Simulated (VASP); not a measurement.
The system is CaSc2N2.

```xyz
10
Lattice="6.5256 0.0000 0.0000 0.0000 6.5256 0.0000 0.0000 0.0000 3.7441" Properties=species:S:1:pos:R:3 pbc="T T T"
Ca    0.0000    0.0000    0.0000
Ca    3.2628    3.2628    0.0000
Sc    1.1639    4.4267    1.8721
Sc    2.0989    1.1639    1.8721
Sc    5.3617    2.0989    1.8721
Sc    4.4267    5.3617    1.8721
N     2.4711    5.7340    0.0000
N     0.7917    2.4711    0.0000
N     4.0545    0.7917    0.0000
N     5.7340    4.0545    0.0000
```

| Property | Result |
| --- | --- |
| Program | VASP 6.6.1 |
| Task | relaxation of cell and atoms |
| Functional | PBE |
| Potentials or basis | VASP PAW PBE potentials, release 64 (Ca_sv, Sc_sv, N) |
| Cutoff | 600 eV |
| k mesh | 4 × 4 × 4 |
| Occupations | gaussian, width 0.1 eV |
| Spin | no spin polarisation |

At the start: pressure -11.8 GPa; volume 15.94 Å³/atom.

How do energy, volume and symmetry change on relaxing?

Over 8 steps the energy falls by 502.0 meV/atom and the volume is 13.62 Å³/atom (-14.6 %); space group P4/mbm (No. 127, to 0.1 Å) before and after.

The path:
```
step  energy change (eV)  largest force (eV/Å)  pressure (GPa)  volume (Å³)
   1              0.0000                3.1214          -11.83       159.44
   2             -3.6927                2.1283            1.63       133.36
   3             -3.8648                1.6483            7.42       127.65
   4             -4.8571                0.6141            2.00       133.46
   5             -4.9910                0.1603           -0.22       136.42
   6             -4.9926                0.1066           -0.47       136.77
   7             -5.0143                0.0373            0.36       135.97
   8             -5.0196                0.0090            0.09       136.22
```

Final structure:
```cif
data_structure
_symmetry_space_group_name_H-M 'P 1'
_symmetry_Int_Tables_number 1
_cell_length_a 6.4612
_cell_length_b 6.4612
_cell_length_c 3.2629
_cell_angle_alpha 90.000
_cell_angle_beta 90.000
_cell_angle_gamma 90.000
_cell_volume 136.22
loop_
_atom_site_label
_atom_site_type_symbol
_atom_site_fract_x
_atom_site_fract_y
_atom_site_fract_z
_atom_site_occupancy
Ca1 Ca 0.00000 0.00000 0.00000 1
Ca2 Ca 0.50000 0.50000 0.00000 1
Sc1 Sc 0.15805 0.65805 0.50000 1
Sc2 Sc 0.34195 0.15805 0.50000 1
Sc3 Sc 0.84195 0.34195 0.50000 1
Sc4 Sc 0.65805 0.84195 0.50000 1
N1 N 0.33682 0.83682 0.00000 1
N2 N 0.16318 0.33682 0.00000 1
N3 N 0.66318 0.16318 0.00000 1
N4 N 0.83682 0.66318 0.00000 1
```

Caveat: the k points lie up to 0.48 Å⁻¹ apart in the final cell, too coarse for converged energies and pressures of a metal.

Time and hardware: the PBE cell relaxation behind this (10 atoms in its input) took 14 min of wall time on one MPI rank of Intel Xeon 6975P-C (Granite Rapids). The command was `mpirun -np 1 vasp_std > vasp.out`. The host was shared with other jobs, which can slow a run.
